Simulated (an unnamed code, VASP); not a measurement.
## Two plane-wave programs on LiNbO

```
Li Nb O
1.0
     0.00186    2.93087   -0.00055
    -0.00001   -0.00104    4.10126
     5.80224    0.00385    0.00003
Li Nb O
2 2 2
Direct
  0.50001 0.50000 0.24999
  0.49998 0.50000 0.75001
  0.04580 0.00003 0.49989
  0.95421 0.99997 0.00011
  0.96252 0.49996 0.99997
  0.03748 0.50004 0.50003
```

Change from the starting cell: cell x2, atoms moved at random (sigma 0.05 Å) and cell strained at random (1.5 %), then relaxed without symmetry.

Alike in both runs: functional PBE; k mesh 8 × 6 × 4; occupations gaussian, width 0.2 eV; no spin polarisation.

The unnamed code relaxed the structure, and its values are those at the end. VASP's run is a single point on that final structure, the one shown.

|  | VASP | unnamed code |
| --- | --- | --- |
| version | VASP 6.6.1 | unnamed code |
| potentials or method | VASP PAW PBE potentials, release 64 (Li_sv, Nb_sv, O), cutoff 520 eV | scalar-relativistic, plane waves, PAW |
| valence electrons in the cell | 44 | 44 |

|  | VASP | unnamed code | unnamed code less VASP |
| --- | --- | --- | --- |
| gap on the k mesh at the Fermi level (eV) | none | none | - |
| rms of the force components (eV/Å) | 0.004 | 0.001 | -0.0028 |

A gap of «none» marks a metal or a gap that the smearing closes.

Noted on VASP's run: the cutoff is short for stress, so the pressure is rough.

How long it took:

|  | unnamed code | VASP |
| --- | --- | --- |
| wall time | 197 s | not given |
| run on | 1 thread | 1 core |
| processor | Intel Xeon Platinum 8259CL (Skylake/Cascade Lake) | Intel Xeon 6975P-C (Granite Rapids) |
| launch command | `dft run input.yaml --threads 1 --pin off --max-ram 2560MiB --backend cpu --events-out ev --progress --plain --runs-dir out` | `mpirun -np 1 vasp_std > vasp.out` |

Each run was timed once on a shared host, so it is rough. The unnamed code's time covers its whole relaxation, of 7 steps. The unnamed code was a development build. These times show the scale of the cost.
